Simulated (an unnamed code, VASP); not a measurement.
# HfB: VASP beside the unnamed code

```
CELL_PARAMETERS angstrom
2.21965 1.28152 1.58978
-2.21965 1.28152 1.58978
0.00000 -5.12607 3.17956
ATOMIC_POSITIONS crystal
Hf 0.50000 0.50000 0.25000
Hf 0.50000 0.50000 0.75000
B 0.00000 0.00000 0.50000
B 0.00000 0.00000 0.00000
```

Alike in both runs: task single point; functional PBE; k mesh 8 × 8 × 4; occupations gaussian, width 0.2 eV; no spin polarisation.

|  | VASP | unnamed code |
| --- | --- | --- |
| version | VASP 6.6.1 | unnamed code |
| potentials or method | VASP PAW PBE potentials, release 64 (Hf_pv, B), cutoff 520 eV | scalar-relativistic, plane waves, PAW |
| valence electrons in the cell | 26 | 58 |

```csv
,VASP,unnamed code,unnamed code less VASP
gap on the k mesh at the Fermi level (eV),none,none,-
pressure (GPa),-0.4,-0.1,+0.34
"traceless stress, the component that is largest in VASP (GPa)",0.48,0.09,-0.391
```

A gap of «none» marks a metal or a gap that the smearing closes. With one functional, cell and mesh, what is left measures potentials, basis and numerics. VASP's potentials hold 26 valence electrons a cell and the unnamed code's 58, so a difference there can come from the potentials and not from the codes.

Spin-orbit coupling is off throughout.

Run times:

|  | VASP | unnamed code |
| --- | --- | --- |
| wall time | not given | 5.5 s |
| run on | 1 core | 1 thread |
| processor | Intel Xeon 8259CL | Intel Xeon Platinum 8488C (Sapphire Rapids) |
| launch command | `mpirun -np 1 vasp_std > vasp.out` | `dft run input.yaml --threads 1 --pin off --max-ram 2560MiB --backend cpu --events-out ev --progress --plain --runs-dir out` |

Each run was timed once on a host shared with other jobs, which can slow it. A time includes anything else that the run computed. The unnamed code was a development build. These times show the scale of the cost.
